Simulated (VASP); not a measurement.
Set up this calculation in VASP 6.6.1, as the native input.

* Task: electric field gradients
* Functional: PBE
* Potentials or basis: VASP PAW PBE potentials, release 64 (Mg, Se)
* Cutoff: 520 eV
* k mesh: 10 × 10 × 10
* Occupations: fermi-dirac, width 0.01 eV
* Spin: non-collinear spin, zero start, spin-orbit coupling
* Starting moments: [[0.0, 0.0, 0.0], [0.0, 0.0, 0.0]] μB
* Dipole correction: no
* Further INCAR settings: ALGO = Normal; EDIFF = 1e-08; NBANDS = 20

The structure of MgSe lies in POSCAR:

```
MgSe
1.0
    0.0000000000      2.7337235204      2.7337235204
    2.7337235204      0.0000000000      2.7337235204
    2.7337235204      2.7337235204      0.0000000000
Mg Se
1 1
Direct
    0.0000000000      0.0000000000      0.0000000000
    0.5000000000      0.5000000000      0.5000000000
```

These files were run (other wordings do the same):

INCAR

```
SYSTEM = MgSe
ALGO = Normal
EDIFF = 1E-8
ENCUT = 520
GGA = PE
GGA_COMPAT = .False.
ISIF = 2
ISMEAR = -1
LASPH = .True.
LCHARG = .False.
LEFG = .True.
LORBIT = 11
LORBMOM = .True.
LREAL = .False.
LSORBIT = .True.
LWAVE = .False.
MAGMOM = 0 0 0 0 0 0
NBANDS = 20
NELM = 200
PREC = Accurate
SIGMA = 0.01
```

KPOINTS

```
k-points
0
Gamma
  10 10 10
  0 0 0
```

Potentials or basis: VASP PAW PBE potentials, release 64 (Mg, Se).

Launch:

```sh
$ cat potpaw_PBE.64/Mg/POTCAR potpaw_PBE.64/Se/POTCAR > POTCAR
$ mpirun -np 1 vasp_ncl > vasp.out
```

It gave:

The pressure is 1.3 GPa and the net moment is 0.00 μB per cell. The largest electric field gradient by atom is under 0.05 V/Å² on every atom and the valence electrons inside the program's atomic spheres are Mg 0.29; Se 3.95.

It took 2.3 min on 1 thread of Intel Xeon 8259CL (shared host), peak memory 0.31 GiB.
